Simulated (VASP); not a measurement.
# Si11Ge5 (R3m) in VASP: single point with PBEsol

Aim: the single point of Si11Ge5 with PBEsol.

Everything below comes from runs of VASP 6.6.1. Logs are shortened: lines on timing, memory, paths and dates and some standing lists are left out, and cuts for length are marked.

### 1 The cell of the first run

Symmetry: R3m, No. 160, trigonal system. Conventional cell: a = 7.801 Å, b = 7.801 Å, c = 19.109 Å, α = 90.00°, β = 90.00°, γ = 120.00°. Within 3.2 Å of Si (site symmetry m) lie 2 Ge at 2.39 Å and 2 Si at 2.39 Å. Within 3.2 Å of Si (site symmetry m) lie 1 Ge at 2.39 Å and 3 Si at 2.39 Å. Si (site symmetry m) has 3 Si at 2.39 Å and 1 Ge at 2.39 Å within 3.2 Å. Within 3.2 Å of Si (site symmetry 3m) lie 3 Si at 2.39 Å and 1 Ge at 2.39 Å. Si (site symmetry 3m) has 3 Si at 2.39 Å and 1 Ge at 2.39 Å within 3.2 Å. Ge (site symmetry 3m) has 3 Ge at 2.39 Å and 1 Si at 2.39 Å within 3.2 Å. Ge (site symmetry 3m) has 4 Si at 2.39 Å within 3.2 Å. Within 3.2 Å of Ge (site symmetry m) lie 3 Si at 2.39 Å and 1 Ge at 2.39 Å.

### 2 Single point, PBEsol

INCAR reads:

```
SYSTEM = Si11Ge5
  PREC = Accurate
  ENCUT = 500
  EDIFF = 1E-6
  ISMEAR = 0
  SIGMA = 0.1
  LREAL = .False.
  LASPH = .True.
  NELM = 120
  ALGO = Normal
  ISIF = 2
  LWAVE = .False.
  LCHARG = .False.
  GGA = PS
  NBANDS = 71
  GGA_COMPAT = .False.
```

KPOINTS reads:

```
Automatic mesh
0
Gamma
  4 4 4
  0 0 0
```

POSCAR reads:

```
Si11Ge5
1.0
    0.0000000000      5.5163279100      5.5163279100
    5.5163279100      0.0000000000      5.5163279100
    5.5163279100      5.5163279100      0.0000000000
Si Ge
11 5
Direct
    0.3750000000      0.3750000000      0.3750000000
    0.3750000000      0.8750000000      0.3750000000
    0.3750000000      0.8750000000      0.8750000000
    0.8750000000      0.3750000000      0.3750000000
    0.8750000000      0.3750000000      0.8750000000
    0.8750000000      0.8750000000      0.8750000000
    0.2500000000      0.7500000000      0.2500000000
    0.2500000000      0.7500000000      0.7500000000
    0.7500000000      0.2500000000      0.2500000000
    0.7500000000      0.7500000000      0.2500000000
    0.7500000000      0.7500000000      0.7500000000
    0.3750000000      0.3750000000      0.8750000000
    0.8750000000      0.8750000000      0.3750000000
    0.2500000000      0.2500000000      0.2500000000
    0.2500000000      0.2500000000      0.7500000000
    0.7500000000      0.2500000000      0.7500000000
```

Potentials or basis: VASP PAW PBE potentials, release 64 (Si, Ge_d).

Command:

```sh
$ cat potpaw_PBE.64/Si/POTCAR potpaw_PBE.64/Ge_d/POTCAR > POTCAR
$ mpirun -np 1 vasp_std > vasp.out
```

OUTCAR:

```text
SYSTEM = Si11Ge5
   PREC = Accurate
   ENCUT = 500
   EDIFF = 1E-6
   ISMEAR = 0
   LREAL = .False.
   LASPH = .True.
   NELM = 120
   ISIF = 2
   GGA = PS

 ion  position               nearest neighbor table
   1  0.375  0.375  0.375-   7 2.39   9 2.39  14 2.39  15 2.39
   2  0.375  0.875  0.375-   7 2.39   8 2.39  10 2.39  14 2.39
   3  0.375  0.875  0.875-   7 2.39   8 2.39  11 2.39  15 2.39
   4  0.875  0.375  0.375-   9 2.39  10 2.39  14 2.39  16 2.39
   5  0.875  0.375  0.875-   9 2.39  11 2.39  15 2.39  16 2.39
   6  0.875  0.875  0.875-   8 2.39  10 2.39  11 2.39  16 2.39
[... 8 lines left out ...]
  15  0.250  0.250  0.750-   1 2.39   3 2.39   5 2.39  12 2.39
  16  0.750  0.250  0.750-   4 2.39   5 2.39   6 2.39  12 2.39

  LATTYP: Found a face centered cubic cell.
 ALAT       =    11.0326558200

  Lattice vectors:

 A1 = (   0.0000000000,   5.5163279100,   5.5163279100)
 A2 = (   5.5163279100,   0.0000000000,   5.5163279100)
 A3 = (   5.5163279100,   5.5163279100,   0.0000000000)

Analysis of symmetry for initial positions (statically):
=====================================================================
 Subroutine PRICEL returns:
 Original cell was already a primitive cell.

 Routine SETGRP: Setting up the symmetry group for a
 face centered cubic supercell.

 Subroutine GETGRP returns: Found  6 space group operations
 (whereof  2 operations were pure point group operations)
 out of a pool of 48 trial point group operations.

The static configuration has the point symmetry C_1h.
 The point group associated with its full space group is C_3v.

Analysis of symmetry for dynamics (positions and initial velocities):
=====================================================================
 Subroutine PRICEL returns:
 Original cell was already a primitive cell.

 Routine SETGRP: Setting up the symmetry group for a
 face centered cubic supercell.

 Subroutine GETGRP returns: Found  6 space group operations
 (whereof  2 operations were pure point group operations)
 out of a pool of 48 trial point group operations.

The dynamic configuration has the point symmetry C_1h.
 The point group associated with its full space group is C_3v.

 Subroutine INISYM returns: Found  6 space group operations
 (whereof  2 operations are pure point group operations),
 and found     1 'primitive' translations

----------------------------------------------------------------------------------------

                                     Primitive cell

  volume of cell :     335.7223

  direct lattice vectors                    reciprocal lattice vectors
     0.000000000  5.516327910  5.516327910    -0.090640007  0.090640007  0.090640007
     5.516327910  0.000000000  5.516327910     0.090640007 -0.090640007  0.090640007
     5.516327910  5.516327910  0.000000000     0.090640007  0.090640007 -0.090640007

  length of vectors
     7.801265745  7.801265745  7.801265745     0.156993097  0.156993097  0.156993097

  position of ions in fractional coordinates (direct lattice)
     0.375000000  0.375000000  0.375000000
     0.375000000  0.875000000  0.375000000
     0.375000000  0.875000000  0.875000000
     0.875000000  0.375000000  0.375000000
     0.875000000  0.375000000  0.875000000
     0.875000000  0.875000000  0.875000000
[... 8 lines left out ...]
     0.250000000  0.250000000  0.750000000
     0.750000000  0.250000000  0.750000000

  ion indices of the primitive-cell ions
   primitive index   ion index
                 1           1
                 2           2
                 3           3
                 4           4
                 5           5
                 6           6
[... 8 lines left out ...]
                15          15
                16          16

----------------------------------------------------------------------------------------

 KPOINTS: Automatic mesh

Automatic generation of k-mesh.
 Grid dimensions read from file:
 generate k-points for:    4    4    4

 Generating k-lattice:

  Cartesian coordinates                     Fractional coordinates (reciprocal lattice)
    -0.022660002  0.022660002  0.022660002     0.250000000  0.000000000  0.000000000
     0.022660002 -0.022660002  0.022660002     0.000000000  0.250000000  0.000000000
     0.022660002  0.022660002 -0.022660002     0.000000000  0.000000000  0.250000000

  Length of vectors
     0.039248274  0.039248274  0.039248274

  Shift w.r.t. Gamma in fractional coordinates (k-lattice)
     0.000000000  0.000000000  0.000000000

 Subroutine IBZKPT returns following result:
 ===========================================

 Found     13 irreducible k-points:

 Following reciprocal coordinates:
            Coordinates               Weight
  0.000000  0.000000  0.000000      1.000000
  0.250000  0.000000  0.000000      6.000000
  0.000000  0.250000  0.000000      2.000000
  0.500000  0.000000  0.000000      3.000000
  0.000000  0.500000  0.000000      1.000000
  0.250000  0.250000  0.000000      6.000000
  0.500000  0.250000  0.000000      6.000000
  0.000000  0.500000  0.250000      6.000000
  0.250000  0.000000  0.500000     12.000000
 -0.250000  0.250000  0.000000      6.000000
  0.250000  0.000000 -0.250000      6.000000
  0.500000  0.500000  0.000000      3.000000
 -0.250000  0.500000  0.250000      6.000000
   k-points           NKPTS =     13   k-points in BZ     NKDIM =     13   number of bands    NBANDS=     71
   number of dos      NEDOS =    301   number of ions     NIONS =     16
   total plane-waves  NPLWV = 216000
   dimension x,y,z NGX =    60 NGY =   60 NGZ =   60
   dimension x,y,z NGXF=   120 NGYF=  120 NGZF=  120
   ions per type =              11   5
   NGX,Y,Z   is equivalent  to a cutoff of  12.79, 12.79, 12.79 a.u.
   NGXF,Y,Z  is equivalent  to a cutoff of  25.57, 25.57, 25.57 a.u.
 SYSTEM =  Si11Ge5
   PREC   = accura    normal or accurate (medium, high low for compatibility)
   ISTART =      0    job   : 0-new  1-cont  2-samecut
   ICHARG =      2    charge: 1-file 2-atom 10-const
   ISPIN  =      1    spin polarized calculation?
   LNONCOLLINEAR =      F non collinear calculations
   LSORBIT =      F    spin-orbit coupling
   LASPH  =      T    aspherical Exc in radial PAW
   ENCUT  =  500.0 eV  36.75 Ry    6.06 a.u.  14.22 14.22 14.22*2*pi/ulx,y,z
   NELM   =    120;   NELMIN=  2; NELMDL= -5     # of ELM steps
   EDIFF  = 0.1E-05   stopping-criterion for ELM
   LREAL  =      F    real-space projection
   EDIFFG = 0.1E-04   stopping-criterion for IOM
   NSW    =      0    number of steps for IOM
   IBRION =     -1    ionic relax: 0-MD 1-quasi-New 2-CG
   NFREE  =      0    steps in history (QN), initial steepest desc. (CG)
   ISIF   =      2    stress and relaxation
   ISYM   =      2    0-nonsym 1-usesym 2-fastsym
   POTIM  = 0.5000    time-step for ionic-motion
   TEBEG  =    0.0;   TEEND  =   0.0 temperature during run
   PSTRESS=    0.0 pullay stress
   NELECT =     114.0000    total number of electrons
   NUPDOWN=      -1.0000    fix difference up-down
   EMIN   =  10.00;   EMAX   =-10.00  energy-range for DOS
   EFERMI =   0.00;   METHOD = LEGACY
   ISMEAR =     0;   SIGMA  =   0.10  broadening in eV -4-tet -1-fermi 0-gaus
   EFERMI_NEDOS =   21; number of points for ismear=-14 and -15
   IALGO  =     38    algorithm
   IMIX   =      4    mixing-type and parameters
     AMIX     =   0.40;   BMIX     =  1.00
     AMIX_MAG =   1.60;   BMIX_MAG =  1.00
  volume/ion in A,a.u.               =      20.98       141.60
  Fermi-wavevector in a.u.,A,eV,Ry     =   1.142132  2.158317 17.748337  1.304466
  Thomas-Fermi vector in A             =   2.278831
   LORBIT       =      0    0 simple, 1 ext, 2 COOP (PROOUT), +10 PAW based schemes
   GGA     = PS    functional components
   LHFCALC =     F    Hartree Fock is set to
   AEXX    =    0.0000 exact exchange contribution
   IVDW    =     0    specifies the selected vdW correction
   LEPSILON=     F    determine dielectric tensor
   LRPA    =     F    only Hartree local field effects (RPA)
 non-spin polarized calculation
 Gauss-broadening in eV      SIGMA  =   0.10
  energy-cutoff  :      500.00
  volume of cell :      335.72
 maximum number of plane-waves:      8609
 NGX is ok and might be reduce to    60
   NGX = 29   NGY = 29   NGZ = 29

 number of electron     113.9999939 magnetization

 Free energy of the ion-electron system (eV)
  ---------------------------------------------------
  ext. energy  EPLUGINS =         0.00000000
  ---------------------------------------------------
  free energy    TOTEN  =       -87.61664445 eV

  energy without entropy =      -87.61662337  energy(sigma->0) =      -87.61663391

 E-fermi :   5.6429     XC(G=0):  -9.7241

 val. band max:        5.4093780474   @ k =   0.0000   0.0000   0.0000
 cond. band min:       5.8636912972   @ k =   0.0000   0.0000   0.0000
 fundamental gap:      0.4543132498
 Fermi energy:         5.6429440597

 k-point     1 :       0.0000    0.0000    0.0000
  band No.  band energies     occupation
      1     -19.0819      2.00000
      2     -19.0819      2.00000
      3     -19.0084      2.00000
      4     -18.9741      2.00000
      5     -18.9741      2.00000
      6     -18.8697      2.00000
[... 61 lines left out ...]
     68       7.6328      0.00000
     69       7.9082      0.00000

 k-point     2 :       0.2500    0.0000    0.0000
  band No.  band energies     occupation
      1     -19.0824      2.00000
      2     -19.0820      2.00000
      3     -19.0081      2.00000
      4     -18.9740      2.00000
      5     -18.9734      2.00000
      6     -18.8688      2.00000
[... 61 lines left out ...]
     68       7.5664      0.00000
     69       8.3440      0.00000

 k-point     3 :       0.0000    0.2500    0.0000
  band No.  band energies     occupation
      1     -19.0819      2.00000
      2     -19.0819      2.00000
      3     -19.0084      2.00000
      4     -18.9741      2.00000
      5     -18.9741      2.00000
      6     -18.8697      2.00000
[... 709 lines left out ...]
     68       9.6780      0.00000
     69       9.7071      0.00000

 k-point    13 :      -0.2500    0.5000    0.2500
  band No.  band energies     occupation
      1     -19.0828      2.00000
      2     -19.0822      2.00000
      3     -19.0079      2.00000
      4     -18.9735      2.00000
      5     -18.9730      2.00000
      6     -18.8678      2.00000
[... 61 lines left out ...]
     68       8.9272      0.00000
     69       9.1201      0.00000
 [bands above 69 left out]

------------------------ aborting loop because EDIFF is reached ----------------------------------------

  FORCE on cell =-STRESS in cart. coord.  units (eV):
  Direction    XX          YY          ZZ          XY          YZ          ZX
  --------------------------------------------------------------------------------------
  -------------------------------------------------------------------------------------
  Total       -1.4639807     -1.4639807     -1.4639807      0.0402695      0.0402695     -0.0402695
  in kB       -6.9865976     -6.9865976     -6.9865976      0.1921792      0.1921792     -0.1921792
  external PRESSURE =      -6.9865976 kB  Pullay stress =       0.0000000 kB

 VOLUME and BASIS-vectors are now :
 -----------------------------------------------------------------------------
  energy-cutoff  :      500.00
  volume of cell :      335.72
      direct lattice vectors                 reciprocal lattice vectors
     0.000000000  5.516327910  5.516327910    -0.090640007  0.090640007  0.090640007
     5.516327910  0.000000000  5.516327910     0.090640007 -0.090640007  0.090640007
     5.516327910  5.516327910  0.000000000     0.090640007  0.090640007 -0.090640007

 POSITION                                       TOTAL-FORCE (eV/Angst)
 -----------------------------------------------------------------------------------
      4.13725      4.13725      4.13725        -0.000323      0.000323      0.451754
      6.89541      4.13725      6.89541        -0.225566      0.225793     -0.225793
      9.65357      6.89541      6.89541        -0.225793      0.225566     -0.225793
      4.13725      6.89541      6.89541        -0.000323     -0.451754     -0.000323
      6.89541      9.65357      6.89541         0.451754      0.000323     -0.000323
      9.65357      9.65357      9.65357        -0.225793      0.225793     -0.225566
[... 8 lines left out ...]
      5.51633      5.51633      2.75816        -0.242072     -0.262293     -0.242072
      5.51633      8.27449      5.51633        -0.242072      0.242072      0.262293
 -----------------------------------------------------------------------------------
    total drift:                                0.000012     -0.000012      0.000012

  FREE ENERGIE OF THE ION-ELECTRON SYSTEM (eV)
  ---------------------------------------------------
  free  energy   TOTEN  =       -87.6166444505 eV

  energy  without entropy=      -87.6166233650  energy(sigma->0) =      -87.61663391
```

Wall time 9.7 min (1 thread of Oxide Virtual Turin-like, shared host); peak memory 0.55 GiB.

What came out:

* Free energy: -87.6166 eV
* Pressure: -0.7 GPa
* Largest force: 0.452 eV/Å
* Band gap on the k mesh: 0.45 eV

Forces in eV/Å, atoms in the order of the input:
```
Si   0.000  0.000  0.452
Si  -0.226  0.226 -0.226
Si  -0.226  0.226 -0.226
Si   0.000 -0.452  0.000
Si   0.452  0.000  0.000
Si  -0.226  0.226 -0.226
Si  -0.244  0.244  0.224
Si   0.210 -0.210  0.210
Si   0.244 -0.244  0.244
Si  -0.244 -0.224 -0.244
Si   0.224  0.244 -0.244
Ge   0.258 -0.258  0.258
Ge   0.000  0.000  0.000
Ge   0.262  0.242 -0.242
Ge  -0.242 -0.262 -0.242
Ge  -0.242  0.242  0.262
```

Caveat: the PAW data sets were made with another functional, which shifts forces and pressure a little. A k mesh can miss the band edges.
